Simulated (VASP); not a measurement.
A run of VASP 6.6.1:

Contents of INCAR:

```
SYSTEM = MoS2
  PREC = Accurate
  ENCUT = 400
  EDIFF = 1E-6
  ISMEAR = 0
  SIGMA = 0.03
  LREAL = .False.
  LASPH = .True.
  NELM = 120
  ALGO = Normal
  ISIF = 2
  LWAVE = .False.
  LCHARG = .False.
  LDIPOL = .True.
  IDIPOL = 3
  DIPOL = 0.5 0.5 0.285
  GGA = PS
  NBANDS = 20
  GGA_COMPAT = .False.
  NELMDL = -8
```

File KPOINTS:

```
Automatic mesh
0
Gamma
  12 12 1
  0 0 0
```

The input POSCAR:

```
MoS2
1.0
    3.1406555550      0.0000000000      0.0000000000
   -1.5703277775      2.7198874951      0.0000000000
    0.0000000000      0.0000000000     30.0399999981
S Mo
2 1
Direct
    0.6666666667      0.3333333333      0.2330742858
    0.6666666667      0.3333333333      0.3368325051
    0.3333333333      0.6666666667      0.2849533955
```

Potentials or basis: VASP PAW PBE potentials, release 64 (S, Mo_sv).

Run with:

```sh
$ cat potpaw_PBE.64/S/POTCAR potpaw_PBE.64/Mo_sv/POTCAR > POTCAR
$ mpirun -np 1 vasp_std > vasp.out
```

Hardware: 1 thread of Intel Xeon 8481C, on a shared host.

Question: How long does it take, and how much memory?

Answer: Run time: 3.4 min on 1 thread of Intel Xeon 8481C, with other jobs on the host, peak memory 0.29 GiB. Counts: scf iterations 26, k points 19.
